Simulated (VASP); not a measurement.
# Zr3O (P6_322) in VASP: further runs

Runs on Zr3O. Level: PBEsol. Tasks: single point.

Program: VASP 6.6.1. These are calculated values, not measurements. Logs are shortened: lines on timing, memory, paths and dates and some standing lists are left out, and cuts for length are marked.

## 1. The cell of the first run

The structure is hexagonal, space group P6_322 (No. 182). Conventional cell: a = 5.525 Å, b = 5.525 Å, c = 5.267 Å, α = 90.00°, β = 90.00°, γ = 120.00°. Within 3.4 Å of Zr (site symmetry 2) lie 2 O at 2.31 Å and 12 Zr at 2.99 to 3.35 Å. O (site symmetry 32) has 6 Zr at 2.31 Å within 3.1 Å.

## 2. Single point, PBEsol

Contents of INCAR:

```
SYSTEM = Zr3O
PREC = Accurate
ENCUT = 520
EDIFF = 1E-7
ISMEAR = 0
SIGMA = 0.15
LREAL = .FALSE.
LASPH = .TRUE.
NELM = 60
ALGO = Normal
ISIF = 2
LWAVE = .FALSE.
LCHARG = .FALSE.
GGA = PS
NBANDS = 52
```

Contents of KPOINTS:

```
regular mesh
0
G
  9 9 8
  0 0 0
```

Contents of POSCAR:

```
Zr3O
1.0
    5.5250015459      0.0000000000      0.0000000000
   -2.7625007729      4.7847916947      0.0000000000
    0.0000000000      0.0000000000      5.2669839737
Zr O
6 2
Direct
    0.3126109405      0.0000000000      0.0000000000
    0.3126109405      0.3126109405      0.5000000000
    0.0000000000      0.3126109405      0.0000000000
    0.6873890595      0.0000000000      0.5000000000
    0.6873890595      0.6873890595      0.0000000000
    0.0000000000      0.6873890595      0.5000000000
    0.3333333333      0.6666666667      0.2500000000
    0.6666666667      0.3333333333      0.7500000000
```

Potentials or basis: VASP PAW PBE potentials, release 64 (Zr_sv, O).

Run with:

```console
cat potpaw_PBE.64/Zr_sv/POTCAR potpaw_PBE.64/O/POTCAR > POTCAR
mpirun -np 1 vasp_std > vasp.out
```

OUTCAR:

```text
SYSTEM = Zr3O
   PREC = Accurate
   ENCUT = 520
   EDIFF = 1E-7
   ISMEAR = 0
   LREAL = .FALSE.
   LASPH = .TRUE.
   NELM = 60
   ISIF = 2
   GGA = PS

 ion  position               nearest neighbor table
   1  0.313  0.000  0.000-   7 2.31   8 2.31   3 2.99   5 2.99   2 3.15   2 3.15   6 3.15   6 3.15
                             5 3.29   3 3.29   5 3.29   3 3.29   4 3.35   4 3.35
   2  0.313  0.313  0.500-   7 2.31   8 2.31   6 2.99   4 2.99   1 3.15   1 3.15   3 3.15   3 3.15
                             6 3.29   4 3.29   4 3.29   6 3.29   5 3.35   5 3.35
   3  0.000  0.313  0.000-   8 2.31   7 2.31   1 2.99   5 2.99   2 3.15   2 3.15   4 3.15   4 3.15
                             5 3.29   1 3.29   1 3.29   5 3.29   6 3.35   6 3.35
   4  0.687  0.000  0.500-   8 2.31   7 2.31   6 2.99   2 2.99   5 3.15   5 3.15   3 3.15   3 3.15
                             2 3.29   6 3.29   2 3.29   6 3.29   1 3.35   1 3.35
   5  0.687  0.687  0.000-   8 2.31   7 2.31   3 2.99   1 2.99   4 3.15   4 3.15   6 3.15   6 3.15
                             3 3.29   1 3.29   1 3.29   3 3.29   2 3.35   2 3.35
   6  0.000  0.687  0.500-   7 2.31   8 2.31   4 2.99   2 2.99   5 3.15   5 3.15   1 3.15   1 3.15
                             2 3.29   4 3.29   4 3.29   2 3.29   3 3.35   3 3.35
   7  0.333  0.667  0.250-   1 2.31   6 2.31   3 2.31   4 2.31   2 2.31   5 2.31
   8  0.667  0.333  0.750-   4 2.31   3 2.31   6 2.31   1 2.31   5 2.31   2 2.31

  LATTYP: Found a hexagonal cell.
 ALAT       =     5.5250015459
 C/A-ratio  =     0.9533000000

  Lattice vectors:

 A1 = (   5.5250015459,   0.0000000000,   0.0000000000)
 A2 = (  -2.7625007729,   4.7847916947,   0.0000000000)
 A3 = (   0.0000000000,   0.0000000000,   5.2669839737)

Analysis of symmetry for initial positions (statically):
=====================================================================
 Subroutine PRICEL returns:
 Original cell was already a primitive cell.

 Routine SETGRP: Setting up the symmetry group for a
 hexagonal supercell.

 Subroutine GETGRP returns: Found 12 space group operations
 (whereof  6 operations were pure point group operations)
 out of a pool of 24 trial point group operations.

The static configuration has the point symmetry D_3 .
 The point group associated with its full space group is D_6 .

Analysis of symmetry for dynamics (positions and initial velocities):
=====================================================================
 Subroutine PRICEL returns:
 Original cell was already a primitive cell.

 Routine SETGRP: Setting up the symmetry group for a
 hexagonal supercell.

 Subroutine GETGRP returns: Found 12 space group operations
 (whereof  6 operations were pure point group operations)
 out of a pool of 24 trial point group operations.

The dynamic configuration has the point symmetry D_3 .
 The point group associated with its full space group is D_6 .

 Subroutine INISYM returns: Found 12 space group operations
 (whereof  6 operations are pure point group operations),
 and found     1 'primitive' translations

----------------------------------------------------------------------------------------

                                     Primitive cell

  volume of cell :     139.2379

  direct lattice vectors                    reciprocal lattice vectors
     5.525001546  0.000000000  0.000000000     0.180995424  0.104497757  0.000000000
    -2.762500773  4.784791695  0.000000000     0.000000000  0.208995514  0.000000000
     0.000000000  0.000000000  5.266983974     0.000000000  0.000000000  0.189861979

  length of vectors
     5.525001546  5.525001546  5.266983974     0.208995514  0.208995514  0.189861979

  position of ions in fractional coordinates (direct lattice)
     0.312610941  0.000000000  0.000000000
     0.312610941  0.312610941  0.500000000
     0.000000000  0.312610941  0.000000000
     0.687389059  0.000000000  0.500000000
     0.687389059  0.687389059  0.000000000
     0.000000000  0.687389059  0.500000000
     0.333333333  0.666666667  0.250000000
     0.666666667  0.333333333  0.750000000

  ion indices of the primitive-cell ions
   primitive index   ion index
                 1           1
                 2           2
                 3           3
                 4           4
                 5           5
                 6           6
                 7           7
                 8           8

----------------------------------------------------------------------------------------

 KPOINTS: regular mesh

Automatic generation of k-mesh.
 Grid dimensions read from file:
 generate k-points for:    9    9    8

 Generating k-lattice:

  Cartesian coordinates                     Fractional coordinates (reciprocal lattice)
     0.020110603  0.011610862  0.000000000     0.111111111  0.000000000  0.000000000
     0.000000000  0.023221724  0.000000000     0.000000000  0.111111111  0.000000000
     0.000000000  0.000000000  0.023732747     0.000000000  0.000000000  0.125000000

  Length of vectors
     0.023221724  0.023221724  0.023732747

  Shift w.r.t. Gamma in fractional coordinates (k-lattice)
     0.000000000  0.000000000  0.000000000

 Subroutine IBZKPT returns following result:
 ===========================================

 Found     60 irreducible k-points:

 Following reciprocal coordinates:
            Coordinates               Weight
  0.000000  0.000000  0.000000      1.000000
  0.111111  0.000000  0.000000      6.000000
  0.222222  0.000000  0.000000      6.000000
  0.333333  0.000000  0.000000      6.000000
  0.444444  0.000000  0.000000      6.000000
  0.111111  0.111111  0.000000      6.000000
[... 16 lines left out ...]
  0.333333  0.222222  0.125000     24.000000
  0.333333  0.333333  0.125000      4.000000
 [... further k-points ...]
   k-points           NKPTS =     60   k-points in BZ     NKDIM =     60   number of bands    NBANDS=     52
   number of dos      NEDOS =    301   number of ions     NIONS =      8
   total plane-waves  NPLWV =  70560
   dimension x,y,z NGX =    42 NGY =   42 NGZ =   40
   dimension x,y,z NGXF=    84 NGYF=   84 NGZF=   80
   ions per type =               6   2
   NGX,Y,Z   is equivalent  to a cutoff of  12.64, 12.64, 12.63 a.u.
   NGXF,Y,Z  is equivalent  to a cutoff of  25.28, 25.28, 25.25 a.u.
 SYSTEM =  Zr3O
   PREC   = accura    normal or accurate (medium, high low for compatibility)
   ISTART =      0    job   : 0-new  1-cont  2-samecut
   ICHARG =      2    charge: 1-file 2-atom 10-const
   ISPIN  =      1    spin polarized calculation?
   LNONCOLLINEAR =      F non collinear calculations
   LSORBIT =      F    spin-orbit coupling
   LASPH  =      T    aspherical Exc in radial PAW
   ENCUT  =  520.0 eV  38.22 Ry    6.18 a.u.  10.27 10.27  9.79*2*pi/ulx,y,z
   NELM   =     60;   NELMIN=  2; NELMDL= -5     # of ELM steps
   EDIFF  = 0.1E-06   stopping-criterion for ELM
   LREAL  =      F    real-space projection
   EDIFFG = 0.1E-05   stopping-criterion for IOM
   NSW    =      0    number of steps for IOM
   IBRION =     -1    ionic relax: 0-MD 1-quasi-New 2-CG
   NFREE  =      0    steps in history (QN), initial steepest desc. (CG)
   ISIF   =      2    stress and relaxation
   ISYM   =      2    0-nonsym 1-usesym 2-fastsym
   POTIM  = 0.5000    time-step for ionic-motion
   TEBEG  =    0.0;   TEEND  =   0.0 temperature during run
   PSTRESS=    0.0 pullay stress
   NELECT =      84.0000    total number of electrons
   NUPDOWN=      -1.0000    fix difference up-down
   EMIN   =  10.00;   EMAX   =-10.00  energy-range for DOS
   EFERMI =   0.00;   METHOD = LEGACY
   ISMEAR =     0;   SIGMA  =   0.15  broadening in eV -4-tet -1-fermi 0-gaus
   EFERMI_NEDOS =   21; number of points for ismear=-14 and -15
   IALGO  =     38    algorithm
   IMIX   =      4    mixing-type and parameters
     AMIX     =   0.40;   BMIX     =  1.00
     AMIX_MAG =   1.60;   BMIX_MAG =  1.00
  volume/ion in A,a.u.               =      17.40       117.45
  Fermi-wavevector in a.u.,A,eV,Ry     =   1.383297  2.614052 26.034894  1.913511
  Thomas-Fermi vector in A             =   2.507908
   LORBIT       =      0    0 simple, 1 ext, 2 COOP (PROOUT), +10 PAW based schemes
   GGA     = PS    functional components
   LHFCALC =     F    Hartree Fock is set to
   AEXX    =    0.0000 exact exchange contribution
   IVDW    =     0    specifies the selected vdW correction
   LEPSILON=     F    determine dielectric tensor
   LRPA    =     F    only Hartree local field effects (RPA)
 non-spin polarized calculation
 Gauss-broadening in eV      SIGMA  =   0.15
  energy-cutoff  :      520.00
  volume of cell :      139.24
 maximum number of plane-waves:      3764
 NGX is ok and might be reduce to    42

 number of electron      83.9999988 magnetization

 Free energy of the ion-electron system (eV)
  ---------------------------------------------------
  ext. energy  EPLUGINS =         0.00000000
  ---------------------------------------------------
  free energy    TOTEN  =       -75.62344678 eV

  energy without entropy =      -75.57428744  energy(sigma->0) =      -75.59886711

 E-fermi :   9.6672     XC(G=0): -11.7840

 val. band max:        9.6619764467   @ k =   0.1111   0.1111   0.0000
 cond. band min:       9.6691419026   @ k =   0.1111   0.0000   0.0000
 fundamental gap:      0.0071654559
 Fermi energy:         9.6671645423

 k-point     1 :       0.0000    0.0000    0.0000
  band No.  band energies     occupation
      1     -38.9644      2.00000
      2     -38.8125      2.00000
      3     -38.7697      2.00000
      4     -38.7697      2.00000
      5     -38.7397      2.00000
      6     -38.7397      2.00000
[... 44 lines left out ...]
     51      11.9643      0.00000
     52      11.9643      0.00000

 k-point     2 :       0.1111    0.0000    0.0000
  band No.  band energies     occupation
      1     -38.9592      2.00000
      2     -38.8098      2.00000
      3     -38.7757      2.00000
      4     -38.7731      2.00000
      5     -38.7391      2.00000
      6     -38.7390      2.00000
[... 44 lines left out ...]
     51      12.0580      0.00000
     52      12.1127      0.00000

 k-point     3 :       0.2222    0.0000    0.0000
  band No.  band energies     occupation
      1     -38.9443      2.00000
      2     -38.8025      2.00000
      3     -38.7916      2.00000
      4     -38.7805      2.00000
      5     -38.7389      2.00000
      6     -38.7386      2.00000
[... 44 lines left out ...]
     51      12.2674      0.00000
     52      12.3645      0.00000
[... 1046 lines left out ...]
 k-point    23 :       0.3333    0.2222    0.1250
  band No.  band energies     occupation
      1     -38.8905      2.00000
      2     -38.8249      2.00000
      3     -38.8064      2.00000
      4     -38.7857      2.00000
      5     -38.7475      2.00000
      6     -38.7429      2.00000
[... 44 lines left out ...]
     51      12.5389      0.00000
     52      12.8929      0.00000

 k-point    24 :       0.3333    0.3333    0.1250
  band No.  band energies     occupation
      1     -38.8841      2.00000
      2     -38.8202      2.00000
      3     -38.8188      2.00000
      4     -38.7836      2.00000
      5     -38.7465      2.00000
      6     -38.7450      2.00000
[... 44 lines left out ...]
     51      12.6626      0.00000
     52      12.9771      0.00000

 [... further k-points ...]
[... 5 lines left out ...]
  --------------------------------------------------------------------------------------
  -------------------------------------------------------------------------------------
  Total       -0.2406372     -0.2406372     -2.4122251     -0.0000000      0.0000000      0.0000000
  in kB       -2.7689549     -2.7689549    -27.7569008     -0.0000000      0.0000000      0.0000000
  external PRESSURE =     -11.0982702 kB  Pullay stress =       0.0000000 kB

 VOLUME and BASIS-vectors are now :
 -----------------------------------------------------------------------------
  energy-cutoff  :      520.00
  volume of cell :      139.24
      direct lattice vectors                 reciprocal lattice vectors
     5.525001546  0.000000000  0.000000000     0.180995424  0.104497757  0.000000000
    -2.762500773  4.784791695  0.000000000     0.000000000  0.208995514  0.000000000
     0.000000000  0.000000000  5.266983974     0.000000000  0.000000000  0.189861979

 POSITION                                       TOTAL-FORCE (eV/Angst)
 -----------------------------------------------------------------------------------
      1.72718      0.00000      0.00000         2.442137      0.000000     -0.000000
      0.86359      1.49578      2.63349         1.221069      2.114953      0.000000
     -0.86359      1.49578      0.00000        -1.221069      2.114953      0.000000
      3.79783      0.00000      2.63349        -2.442137      0.000000      0.000000
      1.89891      3.28901      0.00000        -1.221069     -2.114953      0.000000
     -1.89891      3.28901      2.63349         1.221069     -2.114953      0.000000
     -0.00000      3.18986      1.31675        -0.000000      0.000000     -0.000000
      2.76250      1.59493      3.95024        -0.000000      0.000000     -0.000000
 -----------------------------------------------------------------------------------
    total drift:                               -0.000001      0.000000     -0.000000

  FREE ENERGIE OF THE ION-ELECTRON SYSTEM (eV)
  ---------------------------------------------------
  free  energy   TOTEN  =       -75.6234467850 eV

  energy  without entropy=      -75.5742874374  energy(sigma->0) =      -75.59886711
```

It took 14 min on 1 thread of Intel Xeon 8259CL, shared host; peak memory 0.46 GiB.

What came out:

| Item | Value |
| --- | --- |
| Free energy | -75.6234 eV |
| Pressure | -1.1 GPa |
| Largest force | 2.442 eV/Å |
| Band gap on the k mesh | zero (bands 42 and 43 overlap by 0.46 eV) |

Forces on the atoms (eV/Å):
```
Zr   2.442  0.000  0.000
Zr   1.221  2.115  0.000
Zr  -1.221  2.115  0.000
Zr  -2.442  0.000  0.000
Zr  -1.221 -2.115  0.000
Zr   1.221 -2.115  0.000
O    0.000  0.000  0.000
O    0.000  0.000  0.000
```

Stress tensor (GPa, compression positive):
```
-0.28  0.00  0.00
 0.00 -0.28  0.00
 0.00  0.00 -2.78
```

Levels at points of the mesh, in eV from the Fermi level:
```
           k point  band 38  band 39  band 40  band 41  band 42  band 43  band 44  band 45  band 46  band 47
(0.00, 0.00, 0.00)    -1.02    -0.73    -0.73     0.11     0.42     0.64     0.64     0.78     0.78     1.55
(0.00, 0.00, 0.50)    -1.19    -0.21    -0.21    -0.10    -0.10     0.25     0.25     0.29     0.29     1.87
```

Caveat: the PAW data sets were made with another functional, which shifts forces and pressure a little.

## 3. Single point, PBEsol

Contents of INCAR:

```
ALGO = Normal ; EDIFF = 1E-7
ENCUT = 520 ; GGA = PS
ISIF = 2 ; ISMEAR = 0
LASPH = True ; LCHARG = False
LREAL = False ; LWAVE = False
NBANDS = 52 ; NELM = 80
PREC = Accurate ; SIGMA = 0.15
```

Contents of KPOINTS:

```
k-points
0
Gamma
  9 9 8
```

Contents of POSCAR:

```
Zr3O
1.0
    5.4137257825      0.0000000000      0.0000000000
   -2.7068628913      4.6884240568      0.0000000000
    0.0000000000      0.0000000000      5.4857283354
Zr O
6 2
Direct
    0.3529025719      0.0000000000      0.0000000000
    0.3529025719      0.3529025719      0.5000000000
    0.0000000000      0.3529025719      0.0000000000
    0.6470974281      0.0000000000      0.5000000000
    0.6470974281      0.6470974281      0.0000000000
    0.0000000000      0.6470974281      0.5000000000
    0.3333333333      0.6666666667      0.2500000000
    0.6666666667      0.3333333333      0.7500000000
```

Potentials or basis: VASP PAW PBE potentials, release 64 (Zr_sv, O).

Run with:

```console
cat potpaw_PBE.64/Zr_sv/POTCAR potpaw_PBE.64/O/POTCAR > POTCAR
mpirun -np 1 vasp_std > vasp.out
```

OUTCAR:

```text
EDIFF = 1E-7
   ENCUT = 520
   GGA = PS
   ISIF = 2
   ISMEAR = 0
   LASPH = True
   LREAL = False
   NELM = 80
   PREC = Accurate

 ion  position               nearest neighbor table
   1  0.353  0.000  0.000-   7 2.23   8 2.23   3 3.04   3 3.04   5 3.04   5 3.04   4 3.17   4 3.17
                             5 3.31   3 3.31   6 3.34   6 3.34   2 3.34   2 3.34
   2  0.353  0.353  0.500-   8 2.23   7 2.23   6 3.04   6 3.04   4 3.04   4 3.04   5 3.17   5 3.17
                             4 3.31   6 3.31   3 3.34   3 3.34   1 3.34   1 3.34
   3  0.000  0.353  0.000-   8 2.23   7 2.23   5 3.04   1 3.04   5 3.04   1 3.04   6 3.17   6 3.17
[... 1543 lines left out ...]
  Total        5.3467690      5.3467690     -3.4277665     -0.0000000      0.0000000      0.0000000
  in kB       61.5240003     61.5240003    -39.4424947     -0.0000000      0.0000000      0.0000000
  external PRESSURE =      27.8685019 kB  Pullay stress =       0.0000000 kB

 VOLUME and BASIS-vectors are now :
 -----------------------------------------------------------------------------
  energy-cutoff  :      520.00
  volume of cell :      139.24
      direct lattice vectors                 reciprocal lattice vectors
     5.413725783  0.000000000  0.000000000     0.184715673  0.106645643  0.000000000
    -2.706862891  4.688424057  0.000000000     0.000000000  0.213291287  0.000000000
     0.000000000  0.000000000  5.485728335     0.000000000  0.000000000  0.182291200

 POSITION                                       TOTAL-FORCE (eV/Angst)
 -----------------------------------------------------------------------------------
      1.91052      0.00000      0.00000        -0.926754      0.000000     -0.000000
      0.95526      1.65456      2.74286        -0.463377     -0.802592     -0.000000
     -0.95526      1.65456      0.00000         0.463377     -0.802592      0.000000
      3.50321      0.00000      2.74286         0.926754      0.000000     -0.000000
      1.75160      3.03387      0.00000         0.463377      0.802592      0.000000
     -1.75160      3.03387      2.74286        -0.463377      0.802592      0.000000
     -0.00000      3.12562      1.37143         0.000000      0.000000     -0.000000
      2.70686      1.56281      4.11430         0.000000      0.000000      0.000000
 -----------------------------------------------------------------------------------
    total drift:                                0.000001     -0.000001      0.000000

  FREE ENERGIE OF THE ION-ELECTRON SYSTEM (eV)
  ---------------------------------------------------
  free  energy   TOTEN  =       -76.1759194400 eV

  energy  without entropy=      -76.0889891965  energy(sigma->0) =      -76.13245432
```

It took 13 min on 1 thread of Intel Xeon 8259CL, shared host; peak memory 0.44 GiB.

What came out:

```yaml
Free_energy: -76.1759 eV
Pressure: 2.8 GPa
Largest_force: 0.927 eV/Å
Band_gap_on_the_k_mesh: zero (bands 42 and 43 overlap by 0.24 eV)
```

Forces in eV/Å, atoms in the order of the input:
```
Zr  -0.927  0.000  0.000
Zr  -0.463 -0.803  0.000
Zr   0.463 -0.803  0.000
Zr   0.927  0.000  0.000
Zr   0.463  0.803  0.000
Zr  -0.463  0.803  0.000
O    0.000  0.000  0.000
O    0.000  0.000  0.000
```

Caveat: the stress differs along the axes, from -4 to 6 GPa; the PAW data sets were made with another functional, which shifts forces and pressure a little.
